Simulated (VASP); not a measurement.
A run of VASP 6.6.1 is set up as follows.

Contents of POSCAR:

```
Al3Cu
1.0
    2.7737808625      0.0000000000      0.0000000000
    0.0000000000      2.7737808625      0.0000000000
    0.0000000000      0.0000000000      7.4400258563
Al Cu
3 1
Direct
    0.0000000000      0.0000000000      0.5000000000
    0.5000000000      0.5000000000      0.2236652784
    0.5000000000      0.5000000000      0.7763347216
    0.0000000000      0.0000000000      0.0000000000
```

File INCAR.step1:

```
SYSTEM = Al3Cu
ALGO = Normal
EDIFF = 1E-4
ENCUT = 520
GGA = PE
ISMEAR = 0
LASPH = .True.
LCHARG = .False.
LREAL = .False.
LWAVE = .True.
NBANDS = 18
NELM = 80
PREC = Accurate
SIGMA = 0.1
```

The input INCAR.step2:

```
SYSTEM = Al3Cu
ALGO = Normal
EDIFF = 1E-7
ENCUT = 520
ISIF = 2
ISMEAR = 0
ISTART = 1
LASPH = .True.
LCHARG = .False.
LMIXTAU = .True.
LREAL = .False.
LWAVE = .False.
METAGGA = R2SCAN
NBANDS = 18
NELM = 80
PREC = Accurate
SIGMA = 0.1
```

KPOINTS

```
k-points
0
Gamma
  18 18 8
  0 0 0
```

Potentials or basis: VASP PAW PBE potentials, release 64 (Al, Cu).

The run is started by

```console
$ cat potpaw_PBE.64/Al/POTCAR potpaw_PBE.64/Cu/POTCAR > POTCAR
$ cp INCAR.step1 INCAR
$ mpirun -np 1 vasp_std > vasp.out
$ cp INCAR.step2 INCAR
$ mpirun -np 1 vasp_std > vasp.out
```

Question: Estimate the band gap on the k mesh.

Answer: Zero (bands 10 and 11 overlap by 6.87 eV).

Question: What does it give for the pressure?

Answer: 1.9 GPa.

Question: What does it give for the largest force?

Answer: 0.021 eV/Å.

Stress tensor (GPa, compression positive):
```
0.90 0.00 0.00
0.00 0.90 0.00
0.00 0.00 4.04
```

Caveat: the cell differs from its parent crystal (strain along c alone, the other axes held: -2.0 %, then relaxed in part); the PAW data sets were made with another functional, which shifts forces and pressure a little.

Timing: the r2SCAN single point behind this (4 atoms in its input) took 6.5 min (wall time) on one MPI rank of Intel Xeon 6975P-C (Granite Rapids). The host was shared with other jobs.
